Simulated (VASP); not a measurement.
# Si2Mo5 (P6/mmm) in VASP: further runs

The runs below take Si2Mo5 through single point, with PBE.

Program: VASP 6.6.1. These are calculated values, not measurements. Logs are shortened: lines on timing, memory, paths and dates and some standing lists are left out, and cuts for length are marked.

### 1 The cell of the first run

Symmetry: P6/mmm, No. 191, hexagonal system. Conventional cell: a = 4.447 Å, b = 4.447 Å, c = 7.463 Å, α = 90.00°, β = 90.00°, γ = 120.00°. Within 3.1 Å of Si (site symmetry 6mm) lie 1 Si at 2.37 Å and 7 Mo at 2.55 to 2.85 Å. Mo (site symmetry 3m) has 7 Mo at 2.57 to 2.88 Å and 3 Si at 2.85 Å within 3.4 Å. Mo (site symmetry 6/mmm) has 2 Si at 2.55 Å and 12 Mo at 2.88 Å within 3.4 Å.

The cell was generated, and may not be a known phase.

### 2 Single point, PBE

INCAR reads:

```
ALGO = Normal
EDIFF = 1E-6
ENCUT = 500
GGA = PE
GGA_COMPAT = False
ISIF = 2
ISMEAR = 0
LASPH = True
LCHARG = True
LELF = True
LREAL = False
LVHAR = True
LWAVE = False
NBANDS = 48
NELM = 120
PREC = Accurate
SIGMA = 0.2
```

KPOINTS reads:

```
k-points
0
Gamma
  4 4 3
```

POSCAR reads:

```
Si2Mo5
1.0
    4.4474737004      0.0000000000      0.0000000000
   -2.2237368502      3.8516252072      0.0000000000
    0.0000000000      0.0000000000      7.4625719954
Si Mo
2 5
Direct
    0.0000000000      0.0000000000      0.1585965589
    0.0000000000      0.0000000000      0.8414034411
    0.3333333333      0.6666666667      0.3238586248
    0.3333333333      0.6666666667      0.6761413752
    0.6666666667      0.3333333333      0.6761413752
    0.6666666667      0.3333333333      0.3238586248
    0.0000000000      0.0000000000      0.5000000000
```

Potentials or basis: VASP PAW PBE potentials, release 64 (Si, Mo_sv).

Launch:

```console
$ cat potpaw_PBE.64/Si/POTCAR potpaw_PBE.64/Mo_sv/POTCAR > POTCAR
$ mpirun -np 1 vasp_std > vasp.out
```

OUTCAR:

```text
EDIFF = 1E-6
   ENCUT = 500
   GGA = PE
   ISIF = 2
   ISMEAR = 0
   LASPH = True
   LREAL = False
   NELM = 120
   PREC = Accurate

 ion  position               nearest neighbor table
   1  0.000  0.000  0.159-   2 2.37   7 2.55   6 2.85   3 2.85   3 2.85   6 2.85   6 2.85   3 2.85

   2  0.000  0.000  0.841-   1 2.37   7 2.55   5 2.85   4 2.85   4 2.85   5 2.85   5 2.85   4 2.85

   3  0.333  0.667  0.324-   6 2.57   6 2.57   6 2.57   4 2.63   1 2.85   1 2.85   1 2.85   7 2.88
                             7 2.88   7 2.88
   4  0.333  0.667  0.676-   5 2.57   5 2.57   5 2.57   3 2.63   2 2.85   2 2.85   2 2.85   7 2.88
                             7 2.88   7 2.88
   5  0.667  0.333  0.676-   4 2.57   4 2.57   4 2.57   6 2.63   2 2.85   2 2.85   2 2.85   7 2.88
                             7 2.88   7 2.88
   6  0.667  0.333  0.324-   3 2.57   3 2.57   3 2.57   5 2.63   1 2.85   1 2.85   1 2.85   7 2.88
                             7 2.88   7 2.88
   7  0.000  0.000  0.500-   1 2.55   2 2.55   3 2.88   4 2.88   5 2.88   6 2.88   3 2.88   4 2.88
                             5 2.88   6 2.88   5 2.88   6 2.88   3 2.88   4 2.88

  LATTYP: Found a hexagonal cell.
 ALAT       =     4.4474737004
 C/A-ratio  =     1.6779350476

  Lattice vectors:

 A1 = (   4.4474737004,   0.0000000000,   0.0000000000)
 A2 = (  -2.2237368502,   3.8516252072,   0.0000000000)
 A3 = (   0.0000000000,   0.0000000000,   7.4625719954)

Analysis of symmetry for initial positions (statically):
=====================================================================
 Subroutine PRICEL returns:
 Original cell was already a primitive cell.

 Routine SETGRP: Setting up the symmetry group for a
 hexagonal supercell.

 Subroutine GETGRP returns: Found 24 space group operations
 (whereof 24 operations were pure point group operations)
 out of a pool of 24 trial point group operations.

The static configuration has the point symmetry D_6h.

Analysis of symmetry for dynamics (positions and initial velocities):
=====================================================================
 Subroutine PRICEL returns:
 Original cell was already a primitive cell.

 Routine SETGRP: Setting up the symmetry group for a
 hexagonal supercell.

 Subroutine GETGRP returns: Found 24 space group operations
 (whereof 24 operations were pure point group operations)
[... 95 lines left out ...]
   EDIFF  = 0.1E-05   stopping-criterion for ELM
   LREAL  =      F    real-space projection
   EDIFFG = 0.1E-04   stopping-criterion for IOM
   NSW    =      0    number of steps for IOM
   IBRION =     -1    ionic relax: 0-MD 1-quasi-New 2-CG
   NFREE  =      0    steps in history (QN), initial steepest desc. (CG)
   ISIF   =      2    stress and relaxation
   ISYM   =      2    0-nonsym 1-usesym 2-fastsym
   POTIM  = 0.5000    time-step for ionic-motion
   TEBEG  =    0.0;   TEEND  =   0.0 temperature during run
   PSTRESS=    0.0 pullay stress
   NELECT =      78.0000    total number of electrons
   NUPDOWN=      -1.0000    fix difference up-down
   EMIN   =  10.00;   EMAX   =-10.00  energy-range for DOS
   EFERMI =   0.00;   METHOD = LEGACY
   ISMEAR =     0;   SIGMA  =   0.20  broadening in eV -4-tet -1-fermi 0-gaus
   EFERMI_NEDOS =   21; number of points for ismear=-14 and -15
   IALGO  =     38    algorithm
   IMIX   =      4    mixing-type and parameters
     AMIX     =   0.40;   BMIX     =  1.00
     AMIX_MAG =   1.60;   BMIX_MAG =  1.00
  volume/ion in A,a.u.               =      18.26       123.24
  Fermi-wavevector in a.u.,A,eV,Ry     =   1.388538  2.623956 26.232540  1.928037
  Thomas-Fermi vector in A             =   2.512654
   LORBIT       =      0    0 simple, 1 ext, 2 COOP (PROOUT), +10 PAW based schemes
   GGA     = PE    functional components
   LHFCALC =     F    Hartree Fock is set to
   AEXX    =    0.0000 exact exchange contribution
   IVDW    =     0    specifies the selected vdW correction
   LEPSILON=     F    determine dielectric tensor
   LRPA    =     F    only Hartree local field effects (RPA)
 non-spin polarized calculation
 Gauss-broadening in eV      SIGMA  =   0.20
  energy-cutoff  :      500.00
  volume of cell :      127.83
 maximum number of plane-waves:      3266
   NGX = 17   NGY = 17   NGZ = 27

 number of electron      77.9999992 magnetization

 Free energy of the ion-electron system (eV)
  ---------------------------------------------------
  ext. energy  EPLUGINS =         0.00000000
  ---------------------------------------------------
  free energy    TOTEN  =       -62.54713913 eV

  energy without entropy =      -62.38162023  energy(sigma->0) =      -62.46437968

 E-fermi :   8.9577     XC(G=0): -11.5236

 val. band max:        8.9333067025   @ k =   0.5000  -0.0000   0.3333
 cond. band min:       8.9606899997   @ k =   0.2500   0.2500   0.3333
 fundamental gap:      0.0273832972
 Fermi energy:         8.9577294427

 k-point     1 :       0.0000    0.0000    0.0000
  band No.  band energies     occupation
      1     -52.0029      2.00000
      2     -51.7092      2.00000
      3     -51.6532      2.00000
      4     -51.4060      2.00000
      5     -51.3238      2.00000
      6     -26.2608      2.00000
[... 397 lines left out ...]
     47      11.4581      0.00000
     48      11.7801      0.00000

------------------------ aborting loop because EDIFF is reached ----------------------------------------

  FORCE on cell =-STRESS in cart. coord.  units (eV):
  Direction    XX          YY          ZZ          XY          YZ          ZX
  --------------------------------------------------------------------------------------
  -------------------------------------------------------------------------------------
  Total        0.4965639      0.4965639     -0.0920554      0.0000000     -0.0000000     -0.0000000
  in kB        6.2235726      6.2235726     -1.1537554      0.0000000     -0.0000000     -0.0000000
  external PRESSURE =       3.7644633 kB  Pullay stress =       0.0000000 kB

 VOLUME and BASIS-vectors are now :
 -----------------------------------------------------------------------------
  energy-cutoff  :      500.00
  volume of cell :      127.83
      direct lattice vectors                 reciprocal lattice vectors
     4.447473700  0.000000000  0.000000000     0.224846748  0.129815331  0.000000000
    -2.223736850  3.851625207  0.000000000     0.000000000  0.259630661  0.000000000
     0.000000000  0.000000000  7.462571995     0.000000000  0.000000000  0.134002057

 POSITION                                       TOTAL-FORCE (eV/Angst)
 -----------------------------------------------------------------------------------
      0.00000      0.00000      1.18354         0.000000      0.000000      0.019100
      0.00000      0.00000      6.27903         0.000000      0.000000     -0.019100
     -0.00000      2.56775      2.41682         0.000000      0.000000     -0.049946
     -0.00000      2.56775      5.04575        -0.000000      0.000000      0.049946
      2.22374      1.28388      5.04575         0.000000     -0.000000      0.049946
      2.22374      1.28388      2.41682        -0.000000     -0.000000     -0.049946
      0.00000      0.00000      3.73129         0.000000      0.000000      0.000000
 -----------------------------------------------------------------------------------
    total drift:                               -0.000000      0.000000      0.000000

  FREE ENERGIE OF THE ION-ELECTRON SYSTEM (eV)
  ---------------------------------------------------
  free  energy   TOTEN  =       -62.5471391293 eV

  energy  without entropy=      -62.3816202301  energy(sigma->0) =      -62.46437968
```

It took 60 s on 1 thread of Intel Xeon (Emerald Rapids), shared host; peak memory 0.23 GiB.

Results:

```yaml
Free_energy: -62.5471 eV
Pressure: 0.4 GPa
Largest_force: 0.050 eV/Å
Band_gap_on_the_k_mesh: zero (bands 39 and 40 overlap by 0.23 eV)
```

Forces in eV/Å, atoms in the order of the input:
```
Si   0.000  0.000  0.019
Si   0.000  0.000 -0.019
Mo   0.000  0.000 -0.050
Mo   0.000  0.000  0.050
Mo   0.000  0.000  0.050
Mo   0.000  0.000 -0.050
Mo   0.000  0.000  0.000
```

Levels at points of the mesh, in eV from the Fermi level:
| k point | band 37 | band 38 | band 39 | band 40 | band 41 | band 42 |
| --- | --- | --- | --- | --- | --- | --- |
| (0.00, 0.00, 0.00) | -0.49 | -0.49 | -0.46 | 0.20 | 0.20 | 0.49 |
| (0.50, 0.00, 0.00) | -0.39 | -0.30 | 0.02 | 0.38 | 0.97 | 1.29 |

Caveat: the k points lie up to 0.41 Å⁻¹ apart.

### 3 Single point, PBE

This run uses another cell than the first one, of 17.72 Å³/atom.

INCAR reads:

```
PREC = Accurate
ENCUT = 500
EDIFF = 1E-6
ISMEAR = 0
SIGMA = 0.2
LREAL = False
LASPH = True
NELM = 120
ALGO = Normal
ISIF = 2
LWAVE = False
LCHARG = False
GGA = PE
NBANDS = 48
GGA_COMPAT = False
```

KPOINTS reads:

```
Automatic mesh
0
Gamma
  4 4 2
```

POSCAR reads:

```
Si2Mo5
1.0
    4.5157575515      0.0000000030      0.0000000000
   -2.2578787783      3.9107607555      0.0000000000
    0.0000000000      0.0000000000      7.0241087876
Si Mo
2 5
Direct
    0.0000000000      0.0000000000      0.3375225344
    0.0000000000      0.0000000000      0.6624774656
    0.3333333333      0.6666666667      0.0000000000
    0.0000000000      0.0000000000      0.0000000000
    0.3333333333      0.6666666667      0.5000000000
    0.6666666667      0.3333333333      0.5000000000
    0.6666666667      0.3333333333      0.0000000000
```

Potentials or basis: VASP PAW PBE potentials, release 64 (Si, Mo_sv).

Launch:

```console
$ cat potpaw_PBE.64/Si/POTCAR potpaw_PBE.64/Mo_sv/POTCAR > POTCAR
$ mpirun -np 1 vasp_std > vasp.out
```

Wall time 1.9 min (1 thread of Intel Xeon (Emerald Rapids), shared host); peak memory 0.25 GiB.

Results (log left out):

```
Free energy            : -58.6821 eV
Pressure               : 0.3 GPa
Largest force          : 0.028 eV/Å
Band gap on the k mesh : zero (bands 39 and 40 overlap by 0.61 eV)
```

Forces in eV/Å, atoms in the order of the input:
```
Si   0.000  0.000  0.028
Si   0.000  0.000 -0.028
Mo   0.000  0.000  0.000
Mo   0.000  0.000  0.000
Mo   0.000  0.000  0.000
Mo   0.000  0.000  0.000
Mo   0.000  0.000  0.000
```

Stress tensor (GPa, compression positive):
```
0.40 0.00 0.00
0.00 0.40 0.00
0.00 0.00 0.17
```

Levels at points of the mesh, in eV from the Fermi level:
| k point | band 37 | band 38 | band 39 | band 40 | band 41 | band 42 |
| --- | --- | --- | --- | --- | --- | --- |
| (0.00, 0.00, 0.00) | -0.95 | -0.51 | -0.51 | -0.42 | -0.42 | -0.13 |
| (0.50, 0.00, 0.00) | -1.14 | -0.75 | -0.10 | 0.16 | 1.30 | 1.39 |
| (0.00, 0.00, 0.50) | -0.72 | -0.49 | -0.49 | -0.42 | -0.42 | -0.16 |
| (0.50, 0.00, 0.50) | -0.16 | 0.02 | 0.07 | 0.11 | 0.45 | 0.70 |

Caveat: the k points lie up to 0.45 Å⁻¹ apart, too coarse for converged energies and pressures of a metal.

### 4 Single point, PBE

This run uses another cell than the first one, of 29.36 Å³/atom.

INCAR reads:

```
SYSTEM = Si2Mo5
PREC = Accurate
ENCUT = 500
EDIFF = 1E-6
ISMEAR = 0
SIGMA = 0.2
LREAL = .False.
LASPH = .True.
NELM = 120
ALGO = Normal
ISIF = 2
LWAVE = .False.
LCHARG = .False.
GGA = PE
NBANDS = 48
GGA_COMPAT = .False.
```

KPOINTS reads:

```
Automatic mesh
0
Gamma
  4 4 3
  0 0 0
```

POSCAR reads:

```
Si2Mo5
1.0
    5.0845403214      0.0000000000      0.0000000000
   -2.5422701607      4.4033410849      0.0000000000
    0.0000000000      0.0000000000      9.1793879101
Si Mo
2 5
Direct
    0.0000000000      0.0000000000      0.0000000000
    0.0000000000      0.0000000000      0.5000000000
    0.5000000000      0.0000000000      0.0000000000
    0.0000000000      0.5000000000      0.0000000000
    0.5000000000      0.5000000000      0.0000000000
    0.0000000000      0.0000000000      0.7559848920
    0.0000000000      0.0000000000      0.2440151080
```

Potentials or basis: VASP PAW PBE potentials, release 64 (Si, Mo_sv).

Launch:

```console
$ cat potpaw_PBE.64/Si/POTCAR potpaw_PBE.64/Mo_sv/POTCAR > POTCAR
$ mpirun -np 1 vasp_std > vasp.out
```

OUTCAR:

```text
SYSTEM = Si2Mo5
   PREC = Accurate
   ENCUT = 500
   EDIFF = 1E-6
   ISMEAR = 0
   LREAL = .False.
   LASPH = .True.
   NELM = 120
   ISIF = 2
   GGA = PE

 ion  position               nearest neighbor table
   1  0.000  0.000  0.000-   6 2.24   7 2.24   3 2.54   3 2.54   5 2.54   4 2.54   4 2.54   5 2.54

   2  0.000  0.000  0.500-   6 2.35   7 2.35
   3  0.500  0.000  0.000-   1 2.54   1 2.54   5 2.54   5 2.54   4 2.54   4 2.54   7 3.39   6 3.39
                             7 3.39   6 3.39
   4  0.000  0.500  0.000-   5 2.54   5 2.54   1 2.54   1 2.54   3 2.54   3 2.54   6 3.39   7 3.39
                             7 3.39   6 3.39
   5  0.500  0.500  0.000-   4 2.54   4 2.54   1 2.54   3 2.54   3 2.54   1 2.54   7 3.39   6 3.39
                             6 3.39   7 3.39
   6  0.000  0.000  0.756-   1 2.24   2 2.35   3 3.39   3 3.39   5 3.39   4 3.39   4 3.39   5 3.39

   7  0.000  0.000  0.244-   1 2.24   2 2.35   3 3.39   3 3.39   5 3.39   4 3.39   4 3.39   5 3.39

  LATTYP: Found a hexagonal cell.
 ALAT       =     5.0845403214
 C/A-ratio  =     1.8053525648

  Lattice vectors:
[... 176 lines left out ...]
 cond. band min:       3.6744651111   @ k =   0.2500   0.0000   0.3333
 fundamental gap:      0.0262023684
 Fermi energy:         3.6706589236

 k-point     1 :       0.0000    0.0000    0.0000
  band No.  band energies     occupation
      1     -57.2394      2.00000
      2     -57.0555      2.00000
      3     -57.0554      2.00000
      4     -56.8719      2.00000
      5     -56.8719      2.00000
      6     -32.4072      2.00000
[... 397 lines left out ...]
     47       5.2812      0.00000
     48       5.9323      0.00000

------------------------ aborting loop because EDIFF is reached ----------------------------------------

  FORCE on cell =-STRESS in cart. coord.  units (eV):
  Direction    XX          YY          ZZ          XY          YZ          ZX
  --------------------------------------------------------------------------------------
  -------------------------------------------------------------------------------------
  Total        0.2168487      0.2168487      0.0357165     -0.0000000     -0.0000000      0.0000000
  in kB        1.6905171      1.6905171      0.2784403     -0.0000000     -0.0000000      0.0000000
  external PRESSURE =       1.2198248 kB  Pullay stress =       0.0000000 kB

 VOLUME and BASIS-vectors are now :
 -----------------------------------------------------------------------------
  energy-cutoff  :      500.00
  volume of cell :      205.52
      direct lattice vectors                 reciprocal lattice vectors
     5.084540321  0.000000000  0.000000000     0.196674613  0.113550141  0.000000000
    -2.542270161  4.403341085  0.000000000     0.000000000  0.227100282  0.000000000
     0.000000000  0.000000000  9.179387910     0.000000000  0.000000000  0.108939726

 POSITION                                       TOTAL-FORCE (eV/Angst)
 -----------------------------------------------------------------------------------
      0.00000      0.00000      0.00000         0.000000     -0.000000      0.000000
      0.00000      0.00000      4.58969         0.000000     -0.000000      0.000000
      2.54227      0.00000      0.00000         0.000000     -0.000000      0.000000
     -1.27114      2.20167      0.00000         0.000000     -0.000000      0.000000
      1.27114      2.20167      0.00000         0.000000     -0.000000      0.000000
      0.00000      0.00000      6.93948        -0.000000     -0.000000      0.001567
      0.00000      0.00000      2.23991        -0.000000      0.000000     -0.001567
 -----------------------------------------------------------------------------------
    total drift:                               -0.000000      0.000000     -0.000000

  FREE ENERGIE OF THE ION-ELECTRON SYSTEM (eV)
  ---------------------------------------------------
  free  energy   TOTEN  =       -52.1103908712 eV

  energy  without entropy=      -51.8705532980  energy(sigma->0) =      -51.99047208
```

OSZICAR:

```text
N       E                     dE             d eps       ncg     rms          rms(c)
DAV:   1     0.795372752232E+03    0.79537E+03   -0.46084E+04   904   0.145E+03
DAV:   2    -0.252490724281E+02   -0.82062E+03   -0.80192E+03   912   0.435E+02
DAV:   3    -0.573136428969E+02   -0.32065E+02   -0.29922E+02  1024   0.732E+01
DAV:   4    -0.585644111175E+02   -0.12508E+01   -0.11993E+01   976   0.114E+01
DAV:   5    -0.586258779625E+02   -0.61467E-01   -0.61095E-01  1008   0.204E+00    0.298E+01
DAV:   6    -0.631356258365E+02   -0.45097E+01   -0.79048E+01   944   0.272E+01    0.278E+01
DAV:   7    -0.553681398958E+02    0.77675E+01   -0.81655E+01   984   0.287E+01    0.141E+01
DAV:   8    -0.526990905346E+02    0.26690E+01   -0.15003E+01   968   0.910E+00    0.641E+00
DAV:   9    -0.521605275767E+02    0.53856E+00   -0.24545E+00   992   0.491E+00    0.244E+00
DAV:  10    -0.521291720234E+02    0.31356E-01   -0.11153E-01   960   0.149E+00    0.180E+00
DAV:  11    -0.521105214269E+02    0.18651E-01   -0.59540E-02   968   0.120E+00    0.435E-01
DAV:  12    -0.521104680486E+02    0.53378E-04   -0.60415E-03  1056   0.329E-01    0.152E-01
DAV:  13    -0.521102655359E+02    0.20251E-03   -0.14298E-03  1008   0.164E-01    0.462E-02
DAV:  14    -0.521103347566E+02   -0.69221E-04   -0.16364E-04   936   0.580E-02    0.217E-02
DAV:  15    -0.521103819129E+02   -0.47156E-04   -0.65391E-05   872   0.308E-02    0.541E-03
DAV:  16    -0.521103889859E+02   -0.70731E-05   -0.95928E-06   816   0.858E-03    0.326E-03
DAV:  17    -0.521103908048E+02   -0.18189E-05   -0.30421E-06   720   0.530E-03    0.153E-03
DAV:  18    -0.521103908712E+02   -0.66444E-07   -0.17246E-07   504   0.197E-03
   1 F= -.52110391E+02 E0= -.51990472E+02  d E =-.239838E+00
```

stdout:

```text
POSCAR found type information on POSCAR SiMo
 POSCAR found :  2 types and       7 ions
 scaLAPACK will be used
 LDA part: xc-table for (Slater+PW92), standard interpolation
 POSCAR, INCAR and KPOINTS ok, starting setup
 FFT: planning ... GRIDC
 FFT: planning ... GRID_SOFT
 FFT: planning ... GRID
 WAVECAR not read
 entering main loop
```

It took 2.7 min on 1 thread of Intel Xeon 8481C, shared host; peak memory 0.35 GiB.

Results:

| Property | Result |
| --- | --- |
| Free energy | -52.1104 eV |
| Pressure | 0.1 GPa |
| Band gap on the k mesh | zero (bands 39 and 40 overlap by 0.33 eV) |

### 5 Overview

```tsv
cell	k mesh	gap on the mesh (eV)	pressure (GPa)	largest force (eV/Å)
a = 4.447, b = 4.447, c = 7.463 Å, angles 90.0, 90.0, 120.0°, 7 atoms, atomic positions A	4 × 4 × 3	none	0.4	0.05
a = 4.516, b = 4.516, c = 7.024 Å, angles 90.0, 90.0, 120.0°, 7 atoms, atomic positions B	4 × 4 × 2	none	0.3	0.03
a = 5.085, b = 5.085, c = 9.179 Å, angles 90.0, 90.0, 120.0°, 7 atoms, atomic positions C	4 × 4 × 3	none	0.1	-
```

Alike in all rows: task single point; level PBE; potentials or basis VASP PAW PBE potentials, release 64 (Si, Mo_sv); no spin polarisation; cutoff (eV) 500; smearing gaussian 0.2 eV.

Caveats: some runs use coarse meshes.

Absolute energies hang on the potentials; compare differences alone.

The gap in the log of VASP goes by the Fermi energy; the results here count the filled bands.